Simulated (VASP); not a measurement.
# RaSi in VASP: notebook, part 2 of 2

VASP 6.6.1. Earlier steps stand in the parts before.

## Step 4: Single point, PBE (atom 2 (Si) moved 0.05 Å along z)

INCAR reads:

```
SYSTEM = RaSi
PREC = Accurate ; ENCUT = 500
EDIFF = 1E-6 ; ISMEAR = 0
SIGMA = 0.05 ; LREAL = .False.
LASPH = .True. ; NELM = 120
ALGO = Normal ; ISIF = 2
LWAVE = .False. ; LCHARG = .True.
GGA = PE ; LELF = .True.
LVHAR = .True. ; NBANDS = 14
GGA_COMPAT = .False.
```

KPOINTS reads:

```
Automatic mesh
0
Gamma
  8 8 8
  0 0 0
```

POSCAR reads:

```
RaSi
1.0
    4.1224972519      0.0000000000      0.0000000000
    0.0000000000      4.1224972519      0.0000000000
    0.0000000000      0.0000000000      4.1224972519
Ra Si
1 1
Direct
    0.0000000000      0.0000000000      0.0000000000
    0.5000000000      0.5000000000      0.5121285709
```

Potentials or basis: VASP PAW PBE potentials, release 64 (Ra_sv, Si).

On the command line:

```
$ cat potpaw_PBE.64/Ra_sv/POTCAR potpaw_PBE.64/Si/POTCAR > POTCAR
$ mpirun -np 1 vasp_std > vasp.out
```

OUTCAR:

```text
SYSTEM = RaSi
   PREC = Accurate
   ENCUT = 500
   EDIFF = 1E-6
   ISMEAR = 0
   LREAL = .False.
   LASPH = .True.
   NELM = 120
   ISIF = 2
   GGA = PE

 ion  position               nearest neighbor table
   1  0.000  0.000  0.000-
   2  0.500  0.500  0.512-

  LATTYP: Found a simple cubic cell.
 ALAT       =     4.1224972519

  Lattice vectors:

 A1 = (   4.1224972519,   0.0000000000,   0.0000000000)
 A2 = (   0.0000000000,   4.1224972519,   0.0000000000)
 A3 = (   0.0000000000,   0.0000000000,   4.1224972519)

Analysis of symmetry for initial positions (statically):
=====================================================================
 Subroutine PRICEL returns:
 Original cell was already a primitive cell.

 Routine SETGRP: Setting up the symmetry group for a
 simple cubic supercell.

 Subroutine GETGRP returns: Found  8 space group operations
 (whereof  8 operations were pure point group operations)
 out of a pool of 48 trial point group operations.

The static configuration has the point symmetry C_4v.

Analysis of symmetry for dynamics (positions and initial velocities):
=====================================================================
 Subroutine PRICEL returns:
 Original cell was already a primitive cell.

 Routine SETGRP: Setting up the symmetry group for a
 simple cubic supercell.

 Subroutine GETGRP returns: Found  8 space group operations
 (whereof  8 operations were pure point group operations)
 out of a pool of 48 trial point group operations.

The dynamic configuration has the point symmetry C_4v.

 Subroutine INISYM returns: Found  8 space group operations
 (whereof  8 operations are pure point group operations),
 and found     1 'primitive' translations

----------------------------------------------------------------------------------------

                                     Primitive cell

  volume of cell :      70.0618

  direct lattice vectors                    reciprocal lattice vectors
     4.122497252  0.000000000  0.000000000     0.242571417  0.000000000  0.000000000
     0.000000000  4.122497252  0.000000000     0.000000000  0.242571417  0.000000000
     0.000000000  0.000000000  4.122497252     0.000000000  0.000000000  0.242571417

  length of vectors
     4.122497252  4.122497252  4.122497252     0.242571417  0.242571417  0.242571417

  position of ions in fractional coordinates (direct lattice)
     0.000000000  0.000000000  0.000000000
     0.500000000  0.500000000  0.512128571

  ion indices of the primitive-cell ions
   primitive index   ion index
                 1           1
                 2           2

----------------------------------------------------------------------------------------

 KPOINTS: Automatic mesh

Automatic generation of k-mesh.
 Grid dimensions read from file:
 generate k-points for:    8    8    8

 Generating k-lattice:

  Cartesian coordinates                     Fractional coordinates (reciprocal lattice)
     0.030321427  0.000000000  0.000000000     0.125000000  0.000000000  0.000000000
     0.000000000  0.030321427  0.000000000     0.000000000  0.125000000  0.000000000
     0.000000000  0.000000000  0.030321427     0.000000000  0.000000000  0.125000000

  Length of vectors
     0.030321427  0.030321427  0.030321427

  Shift w.r.t. Gamma in fractional coordinates (k-lattice)
     0.000000000  0.000000000  0.000000000

 Subroutine IBZKPT returns following result:
 ===========================================

 Found     75 irreducible k-points:

 Following reciprocal coordinates:
            Coordinates               Weight
  0.000000  0.000000  0.000000      1.000000
  0.125000  0.000000  0.000000      4.000000
  0.000000  0.000000  0.125000      2.000000
  0.250000  0.000000  0.000000      4.000000
  0.000000  0.000000  0.250000      2.000000
  0.375000  0.000000  0.000000      4.000000
[... 16 lines left out ...]
  0.375000  0.250000  0.000000      8.000000
  0.000000  0.375000  0.250000      8.000000
 [... further k-points ...]
   k-points           NKPTS =     75   k-points in BZ     NKDIM =     75   number of bands    NBANDS=     14
   number of dos      NEDOS =    301   number of ions     NIONS =      2
   total plane-waves  NPLWV =  27000
   dimension x,y,z NGX =    30 NGY =   30 NGZ =   30
   dimension x,y,z NGXF=    60 NGYF=   60 NGZF=   60
   ions per type =               1   1
   NGX,Y,Z   is equivalent  to a cutoff of  12.10, 12.10, 12.10 a.u.
   NGXF,Y,Z  is equivalent  to a cutoff of  24.20, 24.20, 24.20 a.u.
 SYSTEM =  RaSi
   PREC   = accura    normal or accurate (medium, high low for compatibility)
   ISTART =      0    job   : 0-new  1-cont  2-samecut
   ICHARG =      2    charge: 1-file 2-atom 10-const
   ISPIN  =      1    spin polarized calculation?
   LNONCOLLINEAR =      F non collinear calculations
   LSORBIT =      F    spin-orbit coupling
   LASPH  =      T    aspherical Exc in radial PAW
   ENCUT  =  500.0 eV  36.75 Ry    6.06 a.u.   7.52  7.52  7.52*2*pi/ulx,y,z
   NELM   =    120;   NELMIN=  2; NELMDL= -5     # of ELM steps
   EDIFF  = 0.1E-05   stopping-criterion for ELM
   LREAL  =      F    real-space projection
   EDIFFG = 0.1E-04   stopping-criterion for IOM
   NSW    =      0    number of steps for IOM
   IBRION =     -1    ionic relax: 0-MD 1-quasi-New 2-CG
   NFREE  =      0    steps in history (QN), initial steepest desc. (CG)
   ISIF   =      2    stress and relaxation
   ISYM   =      2    0-nonsym 1-usesym 2-fastsym
   POTIM  = 0.5000    time-step for ionic-motion
   TEBEG  =    0.0;   TEEND  =   0.0 temperature during run
   PSTRESS=    0.0 pullay stress
   NELECT =      14.0000    total number of electrons
   NUPDOWN=      -1.0000    fix difference up-down
   EMIN   =  10.00;   EMAX   =-10.00  energy-range for DOS
   EFERMI =   0.00;   METHOD = LEGACY
   ISMEAR =     0;   SIGMA  =   0.05  broadening in eV -4-tet -1-fermi 0-gaus
   EFERMI_NEDOS =   21; number of points for ismear=-14 and -15
   IALGO  =     38    algorithm
   IMIX   =      4    mixing-type and parameters
     AMIX     =   0.40;   BMIX     =  1.00
     AMIX_MAG =   1.60;   BMIX_MAG =  1.00
  volume/ion in A,a.u.               =      35.03       236.40
  Fermi-wavevector in a.u.,A,eV,Ry     =   0.957100  1.808656 12.463476  0.916040
  Thomas-Fermi vector in A             =   2.086087
   LORBIT       =      0    0 simple, 1 ext, 2 COOP (PROOUT), +10 PAW based schemes
   GGA     = PE    functional components
   LHFCALC =     F    Hartree Fock is set to
   AEXX    =    0.0000 exact exchange contribution
   IVDW    =     0    specifies the selected vdW correction
   LEPSILON=     F    determine dielectric tensor
   LRPA    =     F    only Hartree local field effects (RPA)
 non-spin polarized calculation
 Gauss-broadening in eV      SIGMA  =   0.05
  energy-cutoff  :      500.00
  volume of cell :       70.06
 maximum number of plane-waves:      1800
   NGX = 15   NGY = 15   NGZ = 15

 number of electron      13.9999997 magnetization

 Free energy of the ion-electron system (eV)
  ---------------------------------------------------
  ext. energy  EPLUGINS =         0.00000000
  ---------------------------------------------------
  free energy    TOTEN  =        -6.48331867 eV

  energy without entropy =       -6.48125943  energy(sigma->0) =       -6.48228905

 E-fermi :   4.2982     XC(G=0):  -9.0631

 val. band max:        4.2845784974   @ k =   0.1250   0.1250   0.2500
 cond. band min:       4.3511050635   @ k =   0.5000   0.1250   0.0000
 fundamental gap:      0.0665265661
 Fermi energy:         4.2981695088

 k-point     1 :       0.0000    0.0000    0.0000
  band No.  band energies     occupation
      1     -25.4425      2.00000
      2      -6.9486      2.00000
      3      -6.9484      2.00000
      4      -6.9484      2.00000
      5      -3.2780      2.00000
      6       4.9821      0.00000
      7       5.0184      0.00000
      8       5.4561      0.00000
      9       5.4561      0.00000
     10       5.4987      0.00000
     11       7.8516      0.00000
     12      10.1223      0.00000
     13      10.1278      0.00000
     14      10.1278      0.00000
[... 377 lines left out ...]
      1     -25.3912      2.00000
      2      -7.7350      2.00000
      3      -7.3285      2.00000
      4      -6.8102      2.00000
      5      -2.0165      2.00000
      6       2.5056      2.00000
      7       4.0029      2.00000
      8       5.0272      0.00000
      9       6.5249      0.00000
     10       8.1551      0.00000
     11       8.4423      0.00000
     12       9.1908      0.00000
     13       9.7907      0.00000
     14      10.3986      0.00000

 [... further k-points ...]

------------------------ aborting loop because EDIFF is reached ----------------------------------------

  FORCE on cell =-STRESS in cart. coord.  units (eV):
  Direction    XX          YY          ZZ          XY          YZ          ZX
  --------------------------------------------------------------------------------------
  -------------------------------------------------------------------------------------
  Total        0.0026995      0.0026995      0.0003874      0.0000000     -0.0000000      0.0000000
  in kB        0.0617317      0.0617317      0.0088589      0.0000000     -0.0000000      0.0000000
  external PRESSURE =       0.0441074 kB  Pullay stress =       0.0000000 kB

 VOLUME and BASIS-vectors are now :
 -----------------------------------------------------------------------------
  energy-cutoff  :      500.00
  volume of cell :       70.06
      direct lattice vectors                 reciprocal lattice vectors
     4.122497252  0.000000000  0.000000000     0.242571417  0.000000000  0.000000000
     0.000000000  4.122497252  0.000000000     0.000000000  0.242571417  0.000000000
     0.000000000  0.000000000  4.122497252     0.000000000  0.000000000  0.242571417

 POSITION                                       TOTAL-FORCE (eV/Angst)
 -----------------------------------------------------------------------------------
      0.00000      0.00000      0.00000        -0.000000      0.000000      0.099249
      2.06125      2.06125      2.11125         0.000000     -0.000000     -0.099249
 -----------------------------------------------------------------------------------
    total drift:                               -0.000000     -0.000000     -0.000092

  FREE ENERGIE OF THE ION-ELECTRON SYSTEM (eV)
  ---------------------------------------------------
  free  energy   TOTEN  =        -6.4833186694 eV

  energy  without entropy=       -6.4812594316  energy(sigma->0) =       -6.48228905
```

OSZICAR:

```text
N       E                     dE             d eps       ncg     rms          rms(c)
DAV:   1     0.752556615286E+02    0.75256E+02   -0.51861E+03  2100   0.816E+02
DAV:   2     0.429744676420E-01   -0.75213E+02   -0.71029E+02  2574   0.162E+02
DAV:   3    -0.634749518442E+01   -0.63905E+01   -0.63185E+01  3018   0.488E+01
DAV:   4    -0.653457488913E+01   -0.18708E+00   -0.18687E+00  3098   0.102E+01
DAV:   5    -0.654448996926E+01   -0.99151E-02   -0.99147E-02  3454   0.175E+00    0.110E+01
DAV:   6    -0.649173472318E+01    0.52755E-01   -0.61435E-02  2738   0.124E+00    0.682E+00
DAV:   7    -0.648416758438E+01    0.75671E-02   -0.10023E-01  2658   0.162E+00    0.815E-01
DAV:   8    -0.648338872074E+01    0.77886E-03   -0.17997E-02  2742   0.779E-01    0.377E-01
DAV:   9    -0.648338443993E+01    0.42808E-05   -0.10863E-03  2984   0.209E-01    0.481E-01
DAV:  10    -0.648331646211E+01    0.67978E-04   -0.19912E-04  2688   0.931E-02    0.653E-02
DAV:  11    -0.648332037587E+01   -0.39138E-05   -0.46779E-05  2898   0.431E-02    0.133E-01
DAV:  12    -0.648331918575E+01    0.11901E-05   -0.64376E-06  2846   0.144E-02    0.334E-02
DAV:  13    -0.648331866936E+01    0.51639E-06   -0.52225E-07  1896   0.499E-03
   1 F= -.64833187E+01 E0= -.64822891E+01  d E =-.205924E-02
```

stdout:

```text
POSCAR found type information on POSCAR RaSi
 POSCAR found :  2 types and       2 ions
 scaLAPACK will be used
 LDA part: xc-table for (Slater+PW92), standard interpolation
 POSCAR, INCAR and KPOINTS ok, starting setup
 FFT: planning ... GRIDC
 FFT: planning ... GRID_SOFT
 FFT: planning ... GRID
 WAVECAR not read
 entering main loop
```

Wall time 94 s (1 thread of Intel Xeon 8259CL, shared host); peak memory 0.24 GiB.

Results:

* Free energy: -6.4833 eV
* Pressure: 0.0 GPa
* Largest force: 0.099 eV/Å
* Band gap on the k mesh: zero (bands 7 and 8 overlap by 3.03 eV)

Forces in eV/Å, atoms in the order of the input:
```
Ra   0.000  0.000  0.099
Si   0.000  0.000 -0.099
```

Levels at points of the mesh, in eV from the Fermi level:
```tsv
k point	band 4	band 5	band 6	band 7	band 8	band 9	band 10	band 11
(0.00, 0.00, 0.00)	-11.25	-7.58	0.68	0.72	1.16	1.16	1.20	3.55
(0.50, 0.00, 0.00)	-11.14	-5.97	-2.85	0.32	0.32	1.87	3.81	6.00
(0.00, 0.00, 0.50)	-11.14	-5.97	-2.85	0.32	0.32	1.87	3.81	6.01
(0.50, 0.50, 0.00)	-11.05	-6.57	-0.57	-0.57	0.90	1.35	3.46	3.46
(0.00, 0.50, 0.50)	-11.05	-6.56	-0.57	-0.57	0.90	1.35	3.46	3.47
(0.50, 0.50, 0.50)	-11.83	-5.77	-2.20	-2.20	-2.20	5.75	5.75	5.76
```

Caveat: the cell differs from its parent crystal (atom 2 (Si) moved 0.05 Å along z); spin-orbit coupling is left out, which moves the levels of the heavy elements.

## Step 5: The runs side by side

```tsv
level	cell	cutoff (eV)	gap on the mesh (eV)	pressure (GPa)	largest force (eV/Å)
r2SCAN	as given, atomic positions A	550	none	0.2	-
PBE	as given, atomic positions B	500	none	0.1	0.24
PBE	as given, atomic positions C	500	none	0.0	0.10
```

Alike in all rows: task single point; potentials or basis VASP PAW PBE potentials, release 64 (Ra_sv, Si); no spin polarisation; k mesh 8 × 8 × 8; smearing gaussian 0.05 eV.

Caveats: spin-orbit coupling is left out, which moves the levels of the heavy elements; the PAW data sets were made with another functional, which shifts forces and pressure a little (at least some runs).

Total energies depend on the potentials used, so only differences within one code and one set of settings carry meaning.

The gap in the log of VASP goes by the Fermi energy; the results here count the filled bands.